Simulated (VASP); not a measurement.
Set up this calculation in VASP 6.6.1, as the native input.

```yaml
Task: single point
Functional: LDA
Potentials_or_basis: VASP PAW LDA potentials, release 64 (Be, Ru_sv)
Cutoff: 420 eV
k_mesh: 4 × 4 × 4
Occupations: fermi-dirac, width 0.1 eV
Spin: no spin polarisation
Dipole_correction: no
k_mesh_for_the_DOS: 6 × 6 × 6
Occupations_for_the_DOS: tetrahedron
Further_INCAR_settings: ALGO = Normal; EDIFF = 1e-06; NBANDS = 32
```

The system is Be3Ru.

```
Be Ru
1.0
     4.69090   -0.04452   -0.03356
    -2.38401    4.20511    0.00676
    -0.02639   -0.00910    3.78531
Be Ru
6 2
Direct
  0.17821 0.34325 0.23471
  0.67604 0.85618 0.26231
  0.16167 0.85291 0.25524
  0.82138 0.67099 0.74713
  0.32763 0.18570 0.74298
  0.82181 0.15466 0.74151
  0.33889 0.67418 0.75054
  0.64776 0.34597 0.20530
```

One way to write it, as run:

POSCAR

```
Be3Ru
1.0
    4.6909000000     -0.0445200000     -0.0335600000
   -2.3840100000      4.2051100000      0.0067600000
   -0.0263900000     -0.0091000000      3.7853100000
Be Ru
6 2
Direct
    0.1782100000      0.3432500000      0.2347100000
    0.6760400000      0.8561800000      0.2623100000
    0.1616700000      0.8529100000      0.2552400000
    0.8213800000      0.6709900000      0.7471300000
    0.3276300000      0.1857000000      0.7429800000
    0.8218100000      0.1546600000      0.7415100000
    0.3388900000      0.6741800000      0.7505400000
    0.6477600000      0.3459700000      0.2053000000
```

INCAR.step1

```
ALGO = Normal ; EDIFF = 1E-6
ENCUT = 420 ; GGA_COMPAT = False
ISIF = 2 ; ISMEAR = -1
LASPH = True ; LCHARG = True
LMAXMIX = 4 ; LORBIT = 11
LREAL = False ; LWAVE = False
NBANDS = 32 ; NEDOS = 2001
NELM = 120 ; PREC = Accurate
SIGMA = 0.1
```

KPOINTS.step1

```
k-points
0
Gamma
  4 4 4
```

INCAR.step2

```
ALGO = Normal ; EDIFF = 1E-6
ENCUT = 420 ; GGA_COMPAT = False
ICHARG = 11 ; ISIF = 2
ISMEAR = -5 ; LASPH = True
LCHARG = False ; LMAXMIX = 4
LORBIT = 11 ; LREAL = False
LWAVE = False ; NBANDS = 32
NEDOS = 1001 ; NELM = 120
PREC = Accurate ; SIGMA = 0.1
```

KPOINTS.step2

```
k-points
0
Gamma
  6 6 6
```

Potentials or basis: VASP PAW LDA potentials, release 64 (Be, Ru_sv).

Command:

```sh
$ cat potpaw_LDA.64/Be/POTCAR potpaw_LDA.64/Ru_sv/POTCAR > POTCAR
$ cp INCAR.step1 INCAR
$ cp KPOINTS.step1 KPOINTS
$ mpirun -np 1 vasp_std > vasp.out
$ cp INCAR.step2 INCAR
$ cp KPOINTS.step2 KPOINTS
$ mpirun -np 1 vasp_std > vasp.out
```

Results of the run:

| Property | Result |
| --- | --- |
| Valence electrons inside the program's atomic spheres | Be 1.16, 1.15, 1.12, 1.17, 1.13 (each value once); Ru 13.83, 13.85 |

Caveat: the k points lie up to 0.42 Å⁻¹ apart.

It took 80 s on 1 thread of Intel(R) Xeon(R) Platinum 8488C (Sapphire Rapids) (shared host), peak memory 0.25 GiB.
